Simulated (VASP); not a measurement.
# MgO (P6_3/mmc) in VASP: single point with PBE

Aim: the single point of MgO with PBE.

Everything below comes from runs of VASP 6.6.1. Logs are shortened: lines on timing, memory, paths and dates and some standing lists are left out, and cuts for length are marked.

## Step 1: The cell of the first run

It takes space group P6_3/mmc (No. 194, hexagonal). The conventional cell has a = 3.458 Å, b = 3.458 Å, c = 4.144 Å, α = 90.00°, β = 90.00°, γ = 120.00°. Mg (site symmetry -6m2) has 5 O at 2.00 to 2.07 Å within 2.6 Å. Within 2.6 Å of O (site symmetry -6m2) lie 5 Mg at 2.00 to 2.07 Å.

## Step 2: Single point, PBE (strained)

INCAR reads:

```
ALGO = Normal
EDIFF = 1E-6
ENCUT = 600
GGA = PE
GGA_COMPAT = False
ISIF = 2
ISMEAR = 0
LASPH = True
LCHARG = False
LREAL = False
LWAVE = False
NBANDS = 16
NELM = 120
PREC = Accurate
SIGMA = 0.02
```

KPOINTS reads:

```
k-points
0
Gamma
  9 9 6
```

POSCAR reads:

```
MgO
1.0
    3.4576152453      0.0000000000      0.0000000000
   -1.7288076227      2.9943826390      0.0000000000
    0.0000000000      0.0000000000      4.1435723799
Mg O
2 2
Direct
    0.6666666700      0.3333333300      0.7500000000
    0.3333333300      0.6666666700      0.2500000000
    0.6666666700      0.3333333300      0.2500000000
    0.3333333300      0.6666666700      0.7500000000
```

Potentials or basis: VASP PAW PBE potentials, release 64 (Mg, O).

Command:

```
cat potpaw_PBE.64/Mg/POTCAR potpaw_PBE.64/O/POTCAR > POTCAR
mpirun -np 1 vasp_std > vasp.out
```

OUTCAR:

```text
EDIFF = 1E-6
   ENCUT = 600
   GGA = PE
   ISIF = 2
   ISMEAR = 0
   LASPH = True
   LREAL = False
   NELM = 120
   PREC = Accurate

 ion  position               nearest neighbor table
   1  0.667  0.333  0.750-   4 2.00   4 2.00   4 2.00   3 2.07   3 2.07   2 2.88   2 2.88   2 2.88
                             2 2.88   2 2.88   2 2.88
   2  0.333  0.667  0.250-   3 2.00   3 2.00   3 2.00   4 2.07   4 2.07   1 2.88   1 2.88   1 2.88
                             1 2.88   1 2.88   1 2.88
   3  0.667  0.333  0.250-   2 2.00   2 2.00   2 2.00   1 2.07   1 2.07
   4  0.333  0.667  0.750-   1 2.00   1 2.00   1 2.00   2 2.07   2 2.07

  LATTYP: Found a hexagonal cell.
 ALAT       =     3.4576152453
 C/A-ratio  =     1.1983902447

  Lattice vectors:

 A1 = (   3.4576152453,   0.0000000000,   0.0000000000)
 A2 = (  -1.7288076227,   2.9943826390,   0.0000000000)
 A3 = (   0.0000000000,   0.0000000000,   4.1435723799)

Analysis of symmetry for initial positions (statically):
=====================================================================
 Subroutine PRICEL returns:
 Original cell was already a primitive cell.

 Routine SETGRP: Setting up the symmetry group for a
 hexagonal supercell.

 Subroutine GETGRP returns: Found 24 space group operations
 (whereof 12 operations were pure point group operations)
 out of a pool of 24 trial point group operations.

The static configuration has the point symmetry D_3d.
 The point group associated with its full space group is D_6h.

Analysis of symmetry for dynamics (positions and initial velocities):
=====================================================================
 Subroutine PRICEL returns:
 Original cell was already a primitive cell.

 Routine SETGRP: Setting up the symmetry group for a
 hexagonal supercell.

 Subroutine GETGRP returns: Found 24 space group operations
 (whereof 12 operations were pure point group operations)
 out of a pool of 24 trial point group operations.

The dynamic configuration has the point symmetry D_3d.
 The point group associated with its full space group is D_6h.

 Subroutine INISYM returns: Found 24 space group operations
 (whereof 12 operations are pure point group operations),
 and found     1 'primitive' translations

----------------------------------------------------------------------------------------

                                     Primitive cell

[... 95 lines left out ...]
   LREAL  =      F    real-space projection
   EDIFFG = 0.1E-04   stopping-criterion for IOM
   NSW    =      0    number of steps for IOM
   IBRION =     -1    ionic relax: 0-MD 1-quasi-New 2-CG
   NFREE  =      0    steps in history (QN), initial steepest desc. (CG)
   ISIF   =      2    stress and relaxation
   ISYM   =      2    0-nonsym 1-usesym 2-fastsym
   POTIM  = 0.5000    time-step for ionic-motion
   TEBEG  =    0.0;   TEEND  =   0.0 temperature during run
   PSTRESS=    0.0 pullay stress
   NELECT =      16.0000    total number of electrons
   NUPDOWN=      -1.0000    fix difference up-down
   EMIN   =  10.00;   EMAX   =-10.00  energy-range for DOS
   EFERMI =   0.00;   METHOD = LEGACY
   ISMEAR =     0;   SIGMA  =   0.02  broadening in eV -4-tet -1-fermi 0-gaus
   EFERMI_NEDOS =   21; number of points for ismear=-14 and -15
   IALGO  =     38    algorithm
   IMIX   =      4    mixing-type and parameters
     AMIX     =   0.40;   BMIX     =  1.00
     AMIX_MAG =   1.60;   BMIX_MAG =  1.00
  volume/ion in A,a.u.               =      10.73        72.38
  Fermi-wavevector in a.u.,A,eV,Ry     =   1.178407  2.226866 18.893626  1.388642
  Thomas-Fermi vector in A             =   2.314736
   LORBIT       =      0    0 simple, 1 ext, 2 COOP (PROOUT), +10 PAW based schemes
   GGA     = PE    functional components
   LHFCALC =     F    Hartree Fock is set to
   AEXX    =    0.0000 exact exchange contribution
   IVDW    =     0    specifies the selected vdW correction
   LEPSILON=     F    determine dielectric tensor
   LRPA    =     F    only Hartree local field effects (RPA)
 non-spin polarized calculation
 Gauss-broadening in eV      SIGMA  =   0.02
  energy-cutoff  :      600.00
  volume of cell :       42.90
 maximum number of plane-waves:      1455
 NGX is ok and might be reduce to    28

 number of electron      15.9999999 magnetization

 Free energy of the ion-electron system (eV)
  ---------------------------------------------------
  ext. energy  EPLUGINS =         0.00000000
  ---------------------------------------------------
  free energy    TOTEN  =       -23.62316132 eV

  energy without entropy =      -23.62316132  energy(sigma->0) =      -23.62316132

 E-fermi :   2.2620     XC(G=0): -10.1845

 val. band max:        2.1718788484   @ k =   0.0000   0.0000   0.0000
 cond. band min:       5.7398621864   @ k =   0.0000   0.0000   0.0000
 fundamental gap:      3.5679833380
 Fermi energy:         2.2620431623

 k-point     1 :       0.0000    0.0000    0.0000
  band No.  band energies     occupation
      1     -14.8798      2.00000
      2     -13.4147      2.00000
      3      -1.5609      2.00000
      4       0.3854      2.00000
      5       0.3854      2.00000
      6       1.3343      2.00000
[... 433 lines left out ...]
      3      -1.4244      2.00000
      4      -0.7044      2.00000
      5      -0.7044      2.00000
      6       0.9600      2.00000
[... 8 lines left out ...]
     15      16.4251      0.00000
     16      19.0156      0.00000

 [... further k-points ...]

------------------------ aborting loop because EDIFF is reached ----------------------------------------

  FORCE on cell =-STRESS in cart. coord.  units (eV):
  Direction    XX          YY          ZZ          XY          YZ          ZX
  --------------------------------------------------------------------------------------
  -------------------------------------------------------------------------------------
  Total        1.9164458      1.9164458      2.2482045     -0.0000000      0.0000000      0.0000000
  in kB       71.5728388     71.5728388     83.9629144     -0.0000000      0.0000000      0.0000000
  external PRESSURE =      75.7028640 kB  Pullay stress =       0.0000000 kB

 VOLUME and BASIS-vectors are now :
 -----------------------------------------------------------------------------
  energy-cutoff  :      600.00
  volume of cell :       42.90
      direct lattice vectors                 reciprocal lattice vectors
     3.457615245  0.000000000  0.000000000     0.289216679  0.166979328  0.000000000
    -1.728807623  2.994382639  0.000000000     0.000000000  0.333958655  0.000000000
     0.000000000  0.000000000  4.143572380     0.000000000  0.000000000  0.241337645

 POSITION                                       TOTAL-FORCE (eV/Angst)
 -----------------------------------------------------------------------------------
      1.72881      0.99813      3.10768        -0.000000     -0.000000      0.000000
     -0.00000      1.99626      1.03589        -0.000000      0.000000      0.000000
      1.72881      0.99813      1.03589         0.000000      0.000000      0.000000
     -0.00000      1.99626      3.10768        -0.000000     -0.000000      0.000000
 -----------------------------------------------------------------------------------
    total drift:                               -0.000004      0.000003     -0.000000

  FREE ENERGIE OF THE ION-ELECTRON SYSTEM (eV)
  ---------------------------------------------------
  free  energy   TOTEN  =       -23.6231613226 eV

  energy  without entropy=      -23.6231613226  energy(sigma->0) =      -23.62316132
```

stdout:

```text
POSCAR found type information on POSCAR MgO
 POSCAR found :  2 types and       4 ions
 scaLAPACK will be used
 LDA part: xc-table for (Slater+PW92), standard interpolation
 POSCAR, INCAR and KPOINTS ok, starting setup
 FFT: planning ... GRIDC
 FFT: planning ... GRID_SOFT
 FFT: planning ... GRID
 WAVECAR not read
 entering main loop
```

Run time: 25 s. Hardware: 1 thread of AMD EPYC 7R43 (Zen 3), shared host; peak memory 0.16 GiB.

What came out:

```yaml
Free_energy: -23.6232 eV
Pressure: 7.6 GPa
Band_gap_on_the_k_mesh: 3.57 eV
```

Levels at points of the mesh, in eV from the valence-band top:
```tsv
k point	band 4	band 5	band 6	band 7	band 8	band 9	band 10	band 11	band 12	band 13
(0.00, 0.00, 0.00)	-1.79	-1.79	-0.84	-0.84	0.00	3.57	9.70	12.46	12.72	12.72
(0.00, 0.00, 0.50)	-2.47	-1.33	-1.33	-1.33	-1.33	6.61	6.61	13.08	13.08	13.08
```

Caveat: the cell differs from its parent crystal (strained); the cell stands under pressure.
